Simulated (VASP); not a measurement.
A run of VASP 6.6.1 is set up as follows.

File INCAR:

```
  ALGO = Normal
  EDIFF = 1E-6
  ENCUT = 500
  GGA = PE
  GGA_COMPAT = F
  ISIF = 2
  ISMEAR = 0
  LASPH = T
  LCHARG = F
  LREAL = F
  LWAVE = F
  NBANDS = 46
  NELM = 120
  PREC = Accurate
  SIGMA = 0.2
```

The input KPOINTS:

```
k-points
0
Gamma
  4 4 2
```

POSCAR

```
Cs2SnW3
1.0
    4.9088514592     -0.0000000027      0.0000000000
   -2.4544257273      4.2511900684      0.0000000000
    0.0000000000      0.0000000000      7.3521757982
Cs Sn W
2 1 3
Direct
    0.0000000000      0.0000000000      0.7809034365
    0.0000000000      0.0000000000      0.2604151499
    0.3333333333      0.6666666667      0.5303352084
    0.6666666667      0.3333333333      0.4007791559
    0.6666666667      0.3333333333      0.0648252062
    0.3333333333      0.6666666667      0.9627418531
```

Potentials or basis: VASP PAW PBE potentials, release 64 (Cs_sv, Sn_d, W_sv).

Run with:

```console
$ cat potpaw_PBE.64/Cs_sv/POTCAR potpaw_PBE.64/Sn_d/POTCAR potpaw_PBE.64/W_sv/POTCAR > POTCAR
$ mpirun -np 1 vasp_std > vasp.out
```

Predict the pressure.

0.5 GPa.

Predict the band gap on the k mesh.

zero (bands 37 and 38 overlap by 0.54 eV).

Estimate the largest force.

0.121 eV/Å.

Forces in eV/Å, atoms in the order of the input:
```
Cs   0.000  0.000 -0.073
Cs   0.000  0.000 -0.010
Sn   0.000  0.000  0.032
W    0.000  0.000  0.121
W    0.000  0.000 -0.090
W    0.000  0.000  0.020
```

Caveat: the k points lie up to 0.43 Å⁻¹ apart, too coarse for converged energies and pressures of a metal; spin-orbit coupling is left out, which moves the levels of the heavy elements.

Timing: the PBE single point behind this (6 atoms in its input) took 81 s (wall time) on one MPI rank of Intel Xeon (Emerald Rapids). The host was shared, so the time is rough.
